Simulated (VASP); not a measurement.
A run of VASP 6.6.1:

The input INCAR:

```
ALGO = Normal
EDIFF = 1E-6
EDIFFG = -0.005
ENCUT = 600
GGA = PS
IBRION = 2
ISIF = 3
ISMEAR = -1
LASPH = True
LCHARG = False
LREAL = False
LWAVE = False
NELM = 100
NSW = 80
PREC = Accurate
SIGMA = 0.02
```

Contents of KPOINTS:

```
k-points
0
Gamma
  6 6 4
```

File POSCAR:

```
CaSe
1.0
    4.1498069770      0.0000000000      0.0000000000
   -2.0749034885      3.5938382629      0.0000000000
    0.0000000000      0.0000000000      7.1990692080
Ca Se
2 2
Direct
    0.0000000000      0.0000000000      0.0000000000
    0.0000000000      0.0000000000      0.5000000000
    0.3333333333      0.6666666667      0.2500000000
    0.6666666667      0.3333333333      0.7500000000
```

Potentials or basis: VASP PAW PBE potentials, release 64 (Ca_sv, Se).

Launch:

```bash
$ cat potpaw_PBE.64/Ca_sv/POTCAR potpaw_PBE.64/Se/POTCAR > POTCAR
$ mpirun -np 1 vasp_std > vasp.out
```

Hardware: 1 thread of Intel Xeon 8259CL, on a shared host.

Question: How long does it take, and how much memory?

Answer: Wall time 6.3 min on 1 thread of Intel Xeon 8259CL (shared host), peak memory 0.27 GiB. Counts: scf iterations 47, k points 21, ion steps 7.
